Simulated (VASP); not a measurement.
# Co in VASP: notebook, part 2 of 2

VASP 6.6.1. Earlier steps stand in the parts before.

## (3) Single point, PBE

This run uses another cell than the first one: it holds 1 atom, not 2.

INCAR

```
SYSTEM = Co
PREC = Accurate
ENCUT = 600
EDIFF = 1E-6
ISMEAR = -1
SIGMA = 0.1
LREAL = .False.
LASPH = .True.
NELM = 120
ALGO = Normal
ISIF = 2
LWAVE = .False.
LCHARG = .True.
GGA = PE
LELF = .True.
LVHAR = .True.
NBANDS = 10
GGA_COMPAT = .False.
```

KPOINTS

```
Automatic mesh
0
Gamma
  15 15 15
  0 0 0
```

POSCAR

```
Co
1.0
    0.0000000000      1.7289085830      1.7289085830
    1.7289085830      0.0000000000      1.7289085830
    1.7289085830      1.7289085830      0.0000000000
Co
1
Direct
    0.0000000000      0.0000000000      0.0000000000
```

Potentials or basis: VASP PAW PBE potentials, release 64 (Co).

On the command line:

```console
> cat potpaw_PBE.64/Co/POTCAR > POTCAR
> mpirun -np 1 vasp_std > vasp.out
```

OUTCAR:

```text
SYSTEM = Co
   PREC = Accurate
   ENCUT = 600
   EDIFF = 1E-6
   ISMEAR = -1
   LREAL = .False.
   LASPH = .True.
   NELM = 120
   ISIF = 2
   GGA = PE

 ion  position               nearest neighbor table
   1  0.000  0.000  0.000-

  LATTYP: Found a face centered cubic cell.
 ALAT       =     3.4578171660

  Lattice vectors:

 A1 = (   0.0000000000,   1.7289085830,   1.7289085830)
 A2 = (   1.7289085830,   0.0000000000,   1.7289085830)
 A3 = (   1.7289085830,   1.7289085830,   0.0000000000)

Analysis of symmetry for initial positions (statically):
=====================================================================
 Subroutine PRICEL returns:
 Original cell was already a primitive cell.

 Routine SETGRP: Setting up the symmetry group for a
 face centered cubic supercell.

 Subroutine GETGRP returns: Found 48 space group operations
 (whereof 48 operations were pure point group operations)
 out of a pool of 48 trial point group operations.

The static configuration has the point symmetry O_h .

Analysis of symmetry for dynamics (positions and initial velocities):
[... 160 lines left out ...]
 fundamental gap:      0.0201752172
 Fermi energy:        10.8259084366

 k-point     1 :       0.0000    0.0000    0.0000
  band No.  band energies     occupation
      1       1.7550      2.00000
      2       8.9250      2.00000
      3       8.9250      2.00000
      4       8.9250      2.00000
      5      10.2683      1.99245
      6      10.2683      1.99245
      7      34.3371      0.00000
      8      39.2996      0.00000
      9      39.2996      0.00000
     10      39.2996      0.00000
[... 287 lines left out ...]
 k-point    24 :       0.2000    0.1333    0.0000
  band No.  band energies     occupation
      1       3.3270      2.00000
      2       8.3209      2.00000
      3       9.3445      2.00000
      4       9.3923      2.00000
      5       9.8339      1.99990
      6      10.4879      1.93416
      7      31.5263      0.00000
      8      34.0557      0.00000
      9      34.4203      0.00000
     10      36.5636      0.00000

 [... further k-points ...]

------------------------ aborting loop because EDIFF is reached ----------------------------------------

  FORCE on cell =-STRESS in cart. coord.  units (eV):
  Direction    XX          YY          ZZ          XY          YZ          ZX
  --------------------------------------------------------------------------------------
  -------------------------------------------------------------------------------------
  Total       -0.0560752     -0.0560752     -0.0560752     -0.0000000      0.0000000     -0.0000000
  in kB       -8.6923158     -8.6923158     -8.6923158     -0.0000000      0.0000000     -0.0000000
  external PRESSURE =      -8.6923158 kB  Pullay stress =       0.0000000 kB

 VOLUME and BASIS-vectors are now :
 -----------------------------------------------------------------------------
  energy-cutoff  :      600.00
  volume of cell :       10.34
      direct lattice vectors                 reciprocal lattice vectors
     0.000000000  1.728908583  1.728908583    -0.289199791  0.289199791  0.289199791
     1.728908583  0.000000000  1.728908583     0.289199791 -0.289199791  0.289199791
     1.728908583  1.728908583  0.000000000     0.289199791  0.289199791 -0.289199791

 POSITION                                       TOTAL-FORCE (eV/Angst)
 -----------------------------------------------------------------------------------
      0.00000      0.00000      0.00000        -0.000000      0.000000     -0.000000
 -----------------------------------------------------------------------------------
    total drift:                                0.000000      0.000000      0.000000

  FREE ENERGIE OF THE ION-ELECTRON SYSTEM (eV)
  ---------------------------------------------------
  free  energy   TOTEN  =        -6.8775642846 eV

  energy  without entropy=       -6.8017686404  energy(sigma->0) =       -6.83966646
```

OSZICAR:

```text
N       E                     dE             d eps       ncg     rms          rms(c)
DAV:   1     0.251045685252E+02    0.25105E+02   -0.45406E+03  2420   0.121E+03
DAV:   2    -0.736366657157E+01   -0.32468E+02   -0.31090E+02  2444   0.166E+02
DAV:   3    -0.815650365796E+01   -0.79284E+00   -0.78851E+00  2686   0.318E+01
DAV:   4    -0.816647658413E+01   -0.99729E-02   -0.99700E-02  2778   0.316E+00
DAV:   5    -0.816677484467E+01   -0.29826E-03   -0.29825E-03  2870   0.472E-01    0.105E+01
DAV:   6    -0.710557099331E+01    0.10612E+01   -0.14768E+01  2630   0.574E+01    0.355E+00
DAV:   7    -0.689785226962E+01    0.20772E+00   -0.16987E+00  2662   0.187E+01    0.131E+00
DAV:   8    -0.688052592663E+01    0.17326E-01   -0.23021E-02  3506   0.163E+00    0.436E-01
DAV:   9    -0.687755720502E+01    0.29687E-02   -0.27656E-03  3492   0.372E-01    0.728E-02
DAV:  10    -0.687756636105E+01   -0.91560E-05   -0.15594E-05  2636   0.554E-02    0.324E-02
DAV:  11    -0.687756398895E+01    0.23721E-05   -0.59882E-07  1694   0.758E-03    0.335E-03
DAV:  12    -0.687756428462E+01   -0.29567E-06   -0.54637E-08  1254   0.289E-03
   1 F= -.68775643E+01 E0= -.68396665E+01  d E =-.757956E-01
```

stdout:

```text
POSCAR found type information on POSCAR Co
 POSCAR found :  1 types and       1 ions
 scaLAPACK will be used
 LDA part: xc-table for (Slater+PW92), standard interpolation
 POSCAR, INCAR and KPOINTS ok, starting setup
 FFT: planning ... GRIDC
 FFT: planning ... GRID_SOFT
 FFT: planning ... GRID
 WAVECAR not read
 entering main loop
```

Wall time 14 s (1 thread of Intel Xeon 8259CL, shared host); peak memory 0.14 GiB.

What came out:

- Free energy: -6.8776 eV
- Pressure: -0.9 GPa
- Band gap on the k mesh: zero (an odd number of electrons rules out a gap without spin polarisation)

Levels at points of the mesh, in eV from the Fermi level:
| k point | band 2 | band 3 | band 4 | band 5 | band 6 | band 7 |
| --- | --- | --- | --- | --- | --- | --- |
| (0.00, 0.00, 0.00) | -1.90 | -1.90 | -1.90 | -0.56 | -0.56 | 23.51 |

Caveat: the run has no spin polarisation. Spin polarisation is off, so any magnetic state and its effect on volume and gap are missing.

## (4) Single point, PBE (9.10 Å³/atom)

INCAR

```
PREC     = Accurate       # precision mode
ENCUT    = 600            # plane-wave cutoff, eV
EDIFF    = 1E-6           # SCF threshold, eV
ISMEAR   = -1             # smearing method
SIGMA    = 0.1            # smearing width, eV
LREAL    = False          # projectors in reciprocal space
LASPH    = True           # aspherical terms in the spheres
NELM     = 120            # most SCF steps
ALGO     = Normal         # electronic algorithm
ISIF     = 2              # what is computed and relaxed
LWAVE    = False          # write WAVECAR
LCHARG   = False          # write CHGCAR
GGA      = PE             # functional
NBANDS   = 10             # bands
GGA_COMPAT= False
```

KPOINTS

```
regular mesh
0
Gamma
  18 18 18
```

POSCAR

```
Co
1.0
    0.0000000000      1.6567853831      1.6567853831
    1.6567853831      0.0000000000      1.6567853831
    1.6567853831      1.6567853831      0.0000000000
Co
1
Direct
    0.0000000000      0.0000000000      0.0000000000
```

On the command line:

```console
> cat potpaw_PBE.64/Co/POTCAR > POTCAR
> mpirun -np 1 vasp_std > vasp.out
```

It took 21 s on 1 thread of Intel Xeon 8259CL, shared host; peak memory 0.15 GiB.

Results (log left out):

```yaml
Free_energy: -6.7383 eV
Pressure: 41.7 GPa
Band_gap_on_the_k_mesh: zero (an odd number of electrons rules out a gap without spin polarisation)
```

Levels at points of the mesh, in eV from the Fermi level:
```tsv
k point	band 2	band 3	band 4	band 5	band 6	band 7
(0.00, 0.00, 0.00)	-2.31	-2.31	-2.31	-0.68	-0.68	24.47
(0.50, 0.00, 0.00)	-2.39	-2.39	-0.27	0.42	0.42	8.35
(0.50, 0.50, 0.00)	-4.99	0.40	0.70	0.70	3.04	12.04
```

Caveat: the cell stands under pressure; the run has no spin polarisation. Spin polarisation is off, so any magnetic state and its effect on volume and gap are missing.

## (5) Single point, PBE (9.51 Å³/atom)

INCAR

```
PREC = Accurate
ENCUT = 600
EDIFF = 1E-6
ISMEAR = -1
SIGMA = 0.1
LREAL = F
LASPH = T
NELM = 120
ALGO = Normal
ISIF = 2
LWAVE = F
LCHARG = T
GGA = PE
LELF = T
LVHAR = T
NBANDS = 10
GGA_COMPAT = F
```

KPOINTS is that of step 4.

POSCAR

```
Co
1.0
    0.0000000000      1.6815171694      1.6815171694
    1.6815171694      0.0000000000      1.6815171694
    1.6815171694      1.6815171694      0.0000000000
Co
1
Direct
    0.0000000000      0.0000000000      0.0000000000
```

On the command line:

```console
> cat potpaw_PBE.64/Co/POTCAR > POTCAR
> mpirun -np 1 vasp_std > vasp.out
```

It took 28 s on 1 thread of Intel Xeon 8259CL, shared host; peak memory 0.15 GiB.

Results (log left out):

```yaml
Free_energy: -6.8224 eV
Pressure: 24.1 GPa
Band_gap_on_the_k_mesh: zero (an odd number of electrons rules out a gap without spin polarisation)
```

Levels at points of the mesh, in eV from the Fermi level:
| k point | band 1 | band 2 | band 3 | band 4 | band 5 | band 6 | band 7 | band 8 |
| --- | --- | --- | --- | --- | --- | --- | --- | --- |
| (0.00, 0.00, 0.00) | -9.65 | -2.16 | -2.16 | -2.16 | -0.64 | -0.64 | 24.14 | 29.75 |
| (0.50, 0.00, 0.00) | -5.36 | -2.24 | -2.24 | -0.22 | 0.39 | 0.39 | 7.93 | 22.69 |
| (0.50, 0.50, 0.00) | -5.40 | -4.67 | 0.37 | 0.65 | 0.65 | 2.96 | 11.56 | 16.55 |

Caveat: the cell stands under pressure; the run has no spin polarisation. Spin polarisation is off, so any magnetic state and its effect on volume and gap are missing.

## (6) Summary

| spin | cell | k mesh | smearing | gap on the mesh (eV) | pressure (GPa) |
| --- | --- | --- | --- | --- | --- |
| collinear, ferromagnetic start | a = 2.443, b = 2.443, c = 3.453 Å, 2 atoms, atomic positions A | 14 × 14 × 10 | fermi-dirac 0.05 eV | none | 12.5 |
| off | a = 2.445 Å, angles 60.0°, 1 atom, atomic positions B | 15 × 15 × 15 | fermi-dirac 0.1 eV | none | -0.9 |
| off | a = 2.343 Å, angles 60.0°, 1 atom, atomic positions B | 18 × 18 × 18 | fermi-dirac 0.1 eV | none | 41.7 |
| off | a = 2.378 Å, angles 60.0°, 1 atom, atomic positions B | 18 × 18 × 18 | fermi-dirac 0.1 eV | none | 24.1 |

Alike in all rows: task single point; level PBE; potentials or basis VASP PAW PBE potentials, release 64 (Co); cutoff (eV) 600.

Caveats: the cell stands under pressure (at least some runs).

Total energies depend on the potentials used, so only differences within one code and one set of settings carry meaning.
